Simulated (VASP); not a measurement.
Here is a VASP 6.6.1 calculation.

INCAR

```
SYSTEM = Sn2Te3Se
PREC = Accurate
ENCUT = 600
EDIFF = 1E-7
ISMEAR = 0
SIGMA = 0.1
LREAL = .FALSE.
LASPH = .TRUE.
NELM = 80
ALGO = Normal
ISIF = 3
LWAVE = .FALSE.
LCHARG = .FALSE.
GGA = PE
IBRION = 2
NSW = 90
EDIFFG = -0.04
```

Contents of KPOINTS:

```
regular mesh
0
G
  3 3 4
  0 0 0
```

Contents of POSCAR:

```
Sn2Te3Se
1.0
    6.8705404800      0.0000000000      0.0000000000
   -3.4352702400      5.9500626000      0.0000000000
    0.0000000000      0.0000000000      5.2373602500
Sn Te Se
2 3 1
Direct
    0.3333333300      0.6666666700      0.5000000000
    0.6666666700      0.3333333300      0.5000000000
    0.5000000000      0.0000000000      0.5000000000
    0.0000000000      0.5000000000      0.5000000000
    0.5000000000      0.5000000000      0.5000000000
    0.0000000000      0.0000000000      0.5000000000
```

Potentials or basis: VASP PAW PBE potentials, release 64 (Sn_d, Te, Se).

Launch:

```bash
$ cat potpaw_PBE.64/Sn_d/POTCAR potpaw_PBE.64/Te/POTCAR potpaw_PBE.64/Se/POTCAR > POTCAR
$ mpirun -np 1 vasp_std > vasp.out
```

(1) Predict the relaxed volume.

(2) Estimate the space group after relaxing (to 0.1 Å).

(3) Estimate the band gap on the k mesh.

## Answers

(1) 69.66 Å³/atom.

(2) P6/mmm (No. 191).

(3) zero (bands 26 and 27 overlap by 0.07 eV).

Caveat: the volume moved by over 15 % at a fixed basis, so the end points are rough; semilocal functionals underestimate gaps, and a narrow one can read as zero; spin-orbit coupling is left out, which moves the levels of the heavy elements.

The PBE cell relaxation behind this (6 atoms in its input) took 36 min (wall time) on one MPI rank of Intel Xeon 8259CL. The host was shared, so the time is rough.
